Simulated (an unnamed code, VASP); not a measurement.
## One calculation of SnTe, two programs

```xyz
2
Lattice="0.0000 2.8916 2.8916 2.8916 0.0000 2.8916 2.8916 2.8916 0.0000" Properties=species:S:1:pos:R:3 pbc="T T T"
Sn    0.0000    0.0000    0.0000
Te    2.8916    2.8916    2.8916
```

Alike in both runs: task relaxation of cell and atoms; functional PBE; k mesh 12 × 12 × 12; occupations fermi-dirac, width 0.05 eV; no spin polarisation.

|  | VASP | unnamed code |
| --- | --- | --- |
| version | VASP 6.6.1 | unnamed code |
| potentials or method | VASP PAW PBE potentials, release 64 (Sn_d, Te) | PAW with the unnamed code's default frozen-core files, scalar-relativistic |
| plane-wave cutoff (eV) | 600 | 420 |
| valence electrons in the cell | 20 | 30 |

```tsv
	VASP	unnamed code	unnamed code less VASP
relaxed volume (Å³/atom)	32.89	32.90	+0.010
relaxed cell length with the largest relative difference (Å)	4.531	4.532	+0.0004
```

VASP's potentials hold 20 valence electrons a cell and the unnamed code's 30, so a difference there can come from the potentials and not from the codes.

Neither program's run includes spin-orbit coupling. Noted on VASP's run: the volume moved by over 15 %.

Time and hardware:

|  | VASP | unnamed code |
| --- | --- | --- |
| wall time | not given | 13 s |
| run on | 1 core | 1 thread |
| processor | Intel Xeon 6975P-C (Granite Rapids) | Intel Xeon 6975P-C (Granite Rapids) |
| launch command | `mpirun -np 1 vasp_std > vasp.out` | `dft run input.yaml --threads 1 --pin off --max-ram 3584MiB --backend cpu --events-out ev --progress --plain --runs-dir out` |

Each time is that of a single run on a shared host, so it is rough. The unnamed code's time covers its whole relaxation, of 8 steps. The unnamed code was a development build. These times show the scale of the cost.
